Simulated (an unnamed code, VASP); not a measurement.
# One calculation of Li2Cd, two programs

Contents of INCAR:

```
SYSTEM = Li2Cd
PREC = Accurate
ENCUT = 750
EDIFF = 1E-6
ISMEAR = 0
SIGMA = 0.1
LREAL = .FALSE.
LASPH = .TRUE.
NELM = 120
ALGO = Normal
ISIF = 2
LWAVE = .FALSE.
LCHARG = .FALSE.
GGA = PE
NBANDS = 48
GGA_COMPAT = .FALSE.
```

The input KPOINTS:

```
Automatic mesh
0
G
  4 4 4
  0 0 0
```

Contents of POSCAR:

```
Li2Cd
1.0
    0.0000000000      5.0455800000      5.0455800000
    5.0455800000      0.0000000000      5.0455800000
    5.0455800000      5.0455800000      0.0000000000
Li Cd
8 4
Direct
    0.8983840000      0.8983840000      0.8983840000
    0.8983840000      0.8983840000      0.3048480000
    0.8983840000      0.3048480000      0.8983840000
    0.3516160000      0.3516160000      0.9451520000
    0.3516160000      0.3516160000      0.3516160000
    0.3048480000      0.8983840000      0.8983840000
    0.3516160000      0.9451520000      0.3516160000
    0.9451520000      0.3516160000      0.3516160000
    0.6250000000      0.6250000000      0.6250000000
    0.6250000000      0.6250000000      0.1250000000
    0.6250000000      0.1250000000      0.6250000000
    0.1250000000      0.6250000000      0.6250000000
```

Input for the unnamed code:

```yaml
crystal:
  lattice:
    - [0.0, 5.04558, 5.04558]
    - [5.04558, 0.0, 5.04558]
    - [5.04558, 5.04558, 0.0]
  atoms:
    - { symbol: Li, position: [0.898384, 0.898384, 0.898384] }
    - { symbol: Li, position: [0.898384, 0.898384, 0.304848] }
    - { symbol: Li, position: [0.898384, 0.304848, 0.898384] }
    - { symbol: Li, position: [0.351616, 0.351616, 0.945152] }
    - { symbol: Li, position: [0.351616, 0.351616, 0.351616] }
    - { symbol: Li, position: [0.304848, 0.898384, 0.898384] }
    - { symbol: Li, position: [0.351616, 0.945152, 0.351616] }
    - { symbol: Li, position: [0.945152, 0.351616, 0.351616] }
    - { symbol: Cd, position: [0.625, 0.625, 0.625] }
    - { symbol: Cd, position: [0.625, 0.625, 0.125] }
    - { symbol: Cd, position: [0.625, 0.125, 0.625] }
    - { symbol: Cd, position: [0.125, 0.625, 0.625] }
basis:
  ecutwfc: 420
kpoints:
  mp_grid: { grid: [4, 4, 4] }
hamiltonian:
  xc: pbe
scf:
  occupations: { method: gaussian, width: 0.1 }
  lower_state_search: "off"
output:
  forces: true
  stress: true
  eigenvalues: true
```

Alike in both runs: task single point; functional PBE; k mesh 4 × 4 × 4; occupations gaussian, width 0.1 eV; no spin polarisation.

```csv
,VASP,unnamed code
version,VASP 6.6.1,unnamed code
potentials or method,"VASP PAW PBE potentials, release 64 (Li_sv, Cd)","scalar-relativistic, plane waves, PAW"
plane-wave cutoff (eV),750,420
valence electrons in the cell,72,104
```

The unnamed code gave:

```
gap on the k mesh at the Fermi level (eV) : none
pressure (GPa)                            : -0.2
rms of the force components (eV/Å)        : 0.036
```

Problem. Estimate VASP's values.

Solution. gap on the k mesh at the Fermi level (eV): none; pressure (GPa): -0.2; rms of the force components (eV/Å): 0.037.

Atom by atom the forces differ by 0.001 eV/Å (rms over components). A gap of «none» marks a metal or a gap that the smearing closes. VASP's potentials hold 72 valence electrons a cell and the unnamed code's 104, so a difference there can come from the potentials and not from the codes.

Cost of the runs:

- unnamed code: 8.6 s of wall time on 1 thread of an Arm Neoverse V1, started by `dft run input.yaml --threads 1 --pin off --max-ram 2560MiB --backend cpu --events-out ev --progress --plain --runs-dir out`.

Each time is that of a single run on a shared host, so it is rough. A run may also have computed things that aren't shown. The unnamed code was a development build. These times show the scale of the cost.
